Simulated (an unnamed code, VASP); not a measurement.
# One calculation of Mg2B3, two programs

File INCAR:

```
PREC = Accurate
ENCUT = 600
EDIFF = 1E-7
ISMEAR = 0
SIGMA = 0.1
LREAL = False
LASPH = True
NELM = 120
ALGO = Normal
ISIF = 3
LWAVE = False
LCHARG = False
GGA = PE
IBRION = 2
NSW = 100
EDIFFG = -0.01
GGA_COMPAT = False
NELMIN = 4
```

KPOINTS

```
regular mesh
0
Gamma
  10 10 10
```

POSCAR

```
Mg2B3
1.0
    4.2952927650      0.0000000000      0.0000000000
    0.0000000000      4.2952927650      0.0000000000
    0.0000000000      0.0000000000      4.2952927650
Mg B
2 3
Direct
    0.5000000000      0.5000000000      0.5000000000
    0.0000000000      0.0000000000      0.0000000000
    0.0000000000      0.5000000000      0.5000000000
    0.5000000000      0.0000000000      0.5000000000
    0.5000000000      0.5000000000      0.0000000000
```

Input for the unnamed code:

```yaml
crystal:
  lattice:
    - [4.295292765, 0.0, 0.0]
    - [0.0, 4.295292765, 0.0]
    - [0.0, 0.0, 4.295292765]
  atoms:
    - { symbol: Mg, position: [0.5, 0.5, 0.5] }
    - { symbol: Mg, position: [0.0, 0.0, 0.0] }
    - { symbol: B, position: [0.0, 0.5, 0.5] }
    - { symbol: B, position: [0.5, 0.0, 0.5] }
    - { symbol: B, position: [0.5, 0.5, 0.0] }
basis:
  ecutwfc: 420
kpoints:
  mp_grid: { grid: [10, 10, 10] }
hamiltonian:
  xc: pbe
scf:
  occupations: { method: gaussian, width: 0.1 }
  initial_density: { chi_scale: 0.1 }
output:
  forces: true
  eigenvalues: true
  stress: true
relax:
  adjacent_minimum: "off"
  f_tol: 0.01
  max_steps: 80
  cell: { stress_tol: 0.05 }
```

Alike in both runs: task relaxation of cell and atoms; functional PBE; k mesh 10 × 10 × 10; occupations gaussian, width 0.1 eV; no spin polarisation.

|  | VASP | unnamed code |
| --- | --- | --- |
| version | VASP 6.6.1 | unnamed code |
| potentials or method | VASP PAW PBE potentials, release 64 (Mg, B) | scalar-relativistic, plane waves, PAW |
| plane-wave cutoff (eV) | 600 | 420 |
| valence electrons in the cell | 13 | 29 |

|  | VASP | unnamed code | unnamed code less VASP |
| --- | --- | --- | --- |
| gap on the k mesh at the Fermi level, each at its own relaxed structure (eV) | none | none | - |
| relaxed volume (Å³/atom) | 15.85 | 15.81 | -0.040 |
| relaxed length of the cell vector where the two differ most in proportion (Å) | 4.295 | 4.292 | -0.0036 |

A gap of «none» marks a metal or a gap that the smearing closes. VASP's potentials hold 13 valence electrons a cell and the unnamed code's 29, so a difference there can come from the potentials and not from the codes.

Noted on VASP's run: the relaxation stopped at its first step, so nothing moved.

How long it took:

|  | unnamed code | VASP |
| --- | --- | --- |
| wall time | 15 s | not given |
| run on | 1 thread | 1 core |
| processor | Arm Neoverse V2 | Intel Xeon 8259CL |
| launch command | `dft run input.yaml --threads 1 --pin off --max-ram 2560MiB --backend cpu --events-out ev --progress --plain --runs-dir out` | `mpirun -np 1 vasp_std > vasp.out` |

Each time is that of a single run on a shared host, so it is rough. The unnamed code's time covers its whole relaxation, of 4 steps. The unnamed code was a development build. These times show the scale of the cost.
